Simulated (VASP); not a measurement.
Here is a VASP 6.6.1 calculation.

File INCAR:

```
SYSTEM = ScTl2PtN3
PREC = Accurate
ENCUT = 600
EDIFF = 1E-6
ISMEAR = 0
SIGMA = 0.15
LREAL = .False.
LASPH = .True.
NELM = 120
ALGO = Normal
ISIF = 2
LWAVE = .False.
LCHARG = .True.
GGA = PE
LELF = .True.
LVHAR = .True.
NBANDS = 40
GGA_COMPAT = .False.
```

File KPOINTS:

```
Automatic mesh
0
Gamma
  2 2 3
  0 0 0
```

POSCAR

```
ScTl2PtN3
1.0
    5.5419590222      0.0000000000      0.0000000000
    0.0000000000      5.5419590222      0.0000000000
    0.0000000000      0.0000000000      4.5958589959
Sc Tl Pt N
1 2 1 3
Direct
    0.0000000000      0.0000000000      0.0000000000
    0.5000000000      0.0000000000      0.0000000000
    0.0000000000      0.5000000000      0.0000000000
    0.0000000000      0.0000000000      0.5000000000
    0.5000000000      0.0000000000      0.5000000000
    0.0000000000      0.5000000000      0.5000000000
    0.5000000000      0.5000000000      0.5000000000
```

Potentials or basis: VASP PAW PBE potentials, release 64 (Sc_sv, Tl_d, Pt, N).

Run with:

```sh
$ cat potpaw_PBE.64/Sc_sv/POTCAR potpaw_PBE.64/Tl_d/POTCAR potpaw_PBE.64/Pt/POTCAR potpaw_PBE.64/N/POTCAR > POTCAR
$ mpirun -np 1 vasp_std > vasp.out
```

Problem. Estimate the pressure.

Solution. 0.5 GPa.

Problem. Predict the band gap on the k mesh.

Solution. Zero (bands 31 and 32 overlap by 0.35 eV).

Stress tensor (GPa, compression positive):
```
0.32 0.00 0.00
0.00 0.32 0.00
0.00 0.00 0.95
```

Caveat: the k points lie up to 0.57 Å⁻¹ apart; spin-orbit coupling is left out, which moves the levels of the heavy elements.

Timing: the PBE single point behind this (7 atoms in its input) took 66 s of wall time on one MPI rank of Intel Xeon 8481C. The host was shared with other jobs.
